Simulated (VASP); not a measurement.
# TaN in VASP: settings compared

TaN is run at these levels: PBE-based screened hybrid with 25 % exact exchange, HSE06, r2SCAN+U, PBE; tasks: single point.

All numbers are computed with VASP 6.6.1; they aren't measurements. Logs are shortened: lines on timing, memory, paths and dates and some standing lists are left out, and cuts for length are marked.

### Step 1. The cell of the first run

The structure is cubic, space group Fm-3m (No. 225). The conventional cell has a = 4.423 Å, b = 4.423 Å, c = 4.423 Å, α = 90.00°, β = 90.00°, γ = 90.00°. Ta (site symmetry m-3m) has 6 N at 2.21 Å within 2.9 Å. Within 2.9 Å of N (site symmetry m-3m) lie 6 Ta at 2.21 Å.

### Step 2. Single point, PBE-based screened hybrid with 25 % exact exchange

POSCAR

```
TaN
1.0
    0.0000000000      2.2113230000      2.2113230000
    2.2113230000      0.0000000000      2.2113230000
    2.2113230000      2.2113230000      0.0000000000
Ta N
1 1
Direct
    0.5000000000      0.5000000000      0.5000000000
    0.0000000000      0.0000000000      0.0000000000
```

INCAR.step1

```
PREC = Accurate
ENCUT = 520
EDIFF = 1E-5
ISMEAR = -1
SIGMA = 0.05
LREAL = F
LASPH = T
NELM = 120
ALGO = Normal
ISIF = 2
LWAVE = T
NBANDS = 15
GGA = PE
GGA_COMPAT = F
```

INCAR.step2

```
PREC = Accurate
ENCUT = 520
EDIFF = 1E-6
ISMEAR = -1
SIGMA = 0.05
LREAL = F
LASPH = T
NELM = 120
ALGO = Normal
ISIF = 2
LWAVE = F
LCHARG = T
GGA = PE
LHFCALC = T
AEXX = 0.25
HFSCREEN = 0.3
PRECFOCK = Normal
LELF = T
LVHAR = T
NBANDS = 15
ISTART = 1
GGA_COMPAT = F
```

KPOINTS

```
Automatic mesh
0
Gamma
  5 5 5
```

Potentials or basis: VASP PAW PBE potentials, release 64 (Ta_pv, N).

Started as:

```sh
> cat potpaw_PBE.64/Ta_pv/POTCAR potpaw_PBE.64/N/POTCAR > POTCAR
> cp INCAR.step1 INCAR
> mpirun -np 1 vasp_std > vasp.out
> cp INCAR.step2 INCAR
> mpirun -np 1 vasp_std > vasp.out
```

OUTCAR:

```text
PREC = Accurate
   ENCUT = 520
   EDIFF = 1E-6
   ISMEAR = -1
   LREAL = F
   LASPH = T
   NELM = 120
   ISIF = 2
   GGA = PE
   LHFCALC = T
   AEXX = 0.25
   HFSCREEN = 0.3
   PRECFOCK = Normal
   ISTART = 1

 ion  position               nearest neighbor table
   1  0.500  0.500  0.500-   2 2.21   2 2.21   2 2.21   2 2.21   2 2.21   2 2.21
   2  0.000  0.000  0.000-   1 2.21   1 2.21   1 2.21   1 2.21   1 2.21   1 2.21

  LATTYP: Found a face centered cubic cell.
 ALAT       =     4.4226460000

  Lattice vectors:

 A1 = (   0.0000000000,   2.2113230000,   2.2113230000)
 A2 = (   2.2113230000,   0.0000000000,   2.2113230000)
 A3 = (   2.2113230000,   2.2113230000,   0.0000000000)

Analysis of symmetry for initial positions (statically):
=====================================================================
 Subroutine PRICEL returns:
 Original cell was already a primitive cell.

 Routine SETGRP: Setting up the symmetry group for a
 face centered cubic supercell.

 Subroutine GETGRP returns: Found 48 space group operations
 (whereof 48 operations were pure point group operations)
 out of a pool of 48 trial point group operations.

The static configuration has the point symmetry O_h .

Analysis of symmetry for dynamics (positions and initial velocities):
=====================================================================
 Subroutine PRICEL returns:
 Original cell was already a primitive cell.

 Routine SETGRP: Setting up the symmetry group for a
 face centered cubic supercell.

 Subroutine GETGRP returns: Found 48 space group operations
 (whereof 48 operations were pure point group operations)
 out of a pool of 48 trial point group operations.

The dynamic configuration has the point symmetry O_h .

 Subroutine INISYM returns: Found 48 space group operations
 (whereof 48 operations are pure point group operations),
 and found     1 'primitive' translations

----------------------------------------------------------------------------------------

                                     Primitive cell

  volume of cell :      21.6265

  direct lattice vectors                    reciprocal lattice vectors
     0.000000000  2.211323000  2.211323000    -0.226108985  0.226108985  0.226108985
     2.211323000  0.000000000  2.211323000     0.226108985 -0.226108985  0.226108985
     2.211323000  2.211323000  0.000000000     0.226108985  0.226108985 -0.226108985

  length of vectors
[... 84 lines left out ...]
   IALGO  =     38    algorithm
   IMIX   =      1    mixing-type and parameters
     AMIX     =   0.40;   BMIX     =  1.00
     AMIX_MAG =   1.60;   BMIX_MAG =  1.00
  volume/ion in A,a.u.               =      10.81        72.97
  Fermi-wavevector in a.u.,A,eV,Ry     =   1.480651  2.798024 29.828417  2.192327
  Thomas-Fermi vector in A             =   2.594659
   LORBIT       =      0    0 simple, 1 ext, 2 COOP (PROOUT), +10 PAW based schemes
   GGA     = PE    functional components
   LHFCALC =     T    Hartree Fock is set to
   PRECFOCK=normal    Normal, Fast or Accurate (Low or Medium for compatibility)
   ENCUT4O =  -1.0   cutoff for four orbital integrals eV
   NKREDX  =     1    reduce k-point grid by
   NKREDY  =     1    reduce k-point grid by
   NKREDZ  =     1    reduce k-point grid by
   AEXX    =    0.2500 exact exchange contribution
   HFSCREEN=    0.3000 screening length (either q_TF or 0.3 A-1)
   HFSCREENC=   0.3000 screening length for correlation (either q_TF or 0.3 A-1)
   ENCUTFOCK=  -1.0 apply spherical cutoff to Coloumb kernel
   IVDW    =     0    specifies the selected vdW correction
   LEPSILON=     F    determine dielectric tensor
   LRPA    =     F    only Hartree local field effects (RPA)
 non-spin polarized calculation
  energy-cutoff  :      520.00
  volume of cell :       21.63
 maximum number of plane-waves:       592
  NGX = 18; NGY = 18; NGZ = 18

 number of electron      16.0000003 magnetization

 Free energy of the ion-electron system (eV)
  ---------------------------------------------------
  ext. energy  EPLUGINS =         0.00000000
  ---------------------------------------------------
  free energy    TOTEN  =       -24.97559832 eV

  energy without entropy =      -24.97071296  energy(sigma->0) =      -24.97315564

 E-fermi :   9.6950     XC(G=0): -11.0388

 val. band max:        9.3056018830   @ k =  -0.2000   0.2000   0.0000
 cond. band min:       9.7124953308   @ k =   0.0000   0.0000   0.0000
 fundamental gap:      0.4068934479
 Fermi energy:         9.6949626025

 k-point     1 :       0.0000    0.0000    0.0000
  band No.  band energies     occupation
      1     -28.8725      2.00000
      2     -28.8725      2.00000
      3     -28.8725      2.00000
      4     -11.4866      2.00000
      5       4.9522      2.00000
      6       4.9522      2.00000
      7       4.9522      2.00000
      8       7.0626      2.00000
      9       7.0626      2.00000
     10       7.0626      2.00000
     11       9.7125      0.82645
     12       9.7125      0.82638
     13      11.2235      0.00000
     14      19.2012      0.00000
[... 149 lines left out ...]
      2     -29.3174      2.00000
      3     -29.1209      2.00000
      4      -9.3885      2.00000
      5       0.4119      2.00000
      6       1.8011      2.00000
      7       1.8739      2.00000
      8       8.0562      2.00000
      9      10.7168      0.00000
     10      12.8589      0.00000
     11      13.3969      0.00000
     12      15.6919      0.00000
     13      19.2282      0.00000
     14      20.5223      0.00000
     15      23.3307      0.00000

------------------------ aborting loop because EDIFF is reached ----------------------------------------

  FORCE on cell =-STRESS in cart. coord.  units (eV):
  Direction    XX          YY          ZZ          XY          YZ          ZX
  --------------------------------------------------------------------------------------
  -------------------------------------------------------------------------------------
  Total       -1.3700971     -1.3700971     -1.3700971     -0.0000000     -0.0000000      0.0000000
  in kB     -101.5021860   -101.5021860   -101.5021860     -0.0000000     -0.0000000      0.0000000
  external PRESSURE =    -101.5021860 kB  Pullay stress =       0.0000000 kB

 VOLUME and BASIS-vectors are now :
 -----------------------------------------------------------------------------
  energy-cutoff  :      520.00
  volume of cell :       21.63
      direct lattice vectors                 reciprocal lattice vectors
     0.000000000  2.211323000  2.211323000    -0.226108985  0.226108985  0.226108985
     2.211323000  0.000000000  2.211323000     0.226108985 -0.226108985  0.226108985
     2.211323000  2.211323000  0.000000000     0.226108985  0.226108985 -0.226108985

 POSITION                                       TOTAL-FORCE (eV/Angst)
 -----------------------------------------------------------------------------------
      2.21132      2.21132      2.21132        -0.000000      0.000000     -0.000000
      0.00000      0.00000      0.00000         0.000000      0.000000      0.000000
 -----------------------------------------------------------------------------------
    total drift:                               -0.000000     -0.000000     -0.000000

  FREE ENERGIE OF THE ION-ELECTRON SYSTEM (eV)
  ---------------------------------------------------
  free  energy   TOTEN  =       -24.9755983163 eV

  energy  without entropy=      -24.9707129608  energy(sigma->0) =      -24.97315564
```

OUTCAR.step1:

```text
PREC = Accurate
   ENCUT = 520
   EDIFF = 1E-5
   ISMEAR = -1
   LREAL = F
[... 384 lines left out ...]
      2.21132      2.21132      2.21132         0.000000      0.000000      0.000000
      0.00000      0.00000      0.00000        -0.000000     -0.000000      0.000000
 -----------------------------------------------------------------------------------
    total drift:                                0.000000     -0.000000     -0.000000

  FREE ENERGIE OF THE ION-ELECTRON SYSTEM (eV)
  ---------------------------------------------------
  free  energy   TOTEN  =       -21.8588612577 eV

  energy  without entropy=      -21.8557631772  energy(sigma->0) =      -21.85731222
```

Run time: 10 min. Hardware: 1 thread of Intel Xeon Platinum 8259CL at 2.50GHz (Skylake/Cascade Lake), shared host; peak memory 0.25 GiB.

What came out:

```
Free energy            : -24.9756 eV
Pressure               : -10.2 GPa
Band gap on the k mesh : zero (bands 8 and 9 overlap by 3.39 eV)
```

Levels at points of the mesh, in eV from the Fermi level:
| k point | band 5 | band 6 | band 7 | band 8 | band 9 | band 10 | band 11 | band 12 |
| --- | --- | --- | --- | --- | --- | --- | --- | --- |
| (0.00, 0.00, 0.00) | -4.74 | -4.74 | -4.74 | -2.63 | -2.63 | -2.63 | 0.02 | 0.02 |

Caveat: the k points lie up to 0.49 Å⁻¹ apart, too coarse for converged energies and pressures of a metal; the PAW data sets were made with another functional, which shifts forces and pressure a little; spin-orbit coupling is left out, which moves the levels of the heavy elements.

(Continued in part 2 of 2.)

The gap in the log of VASP goes by the Fermi energy; the results here count the filled bands.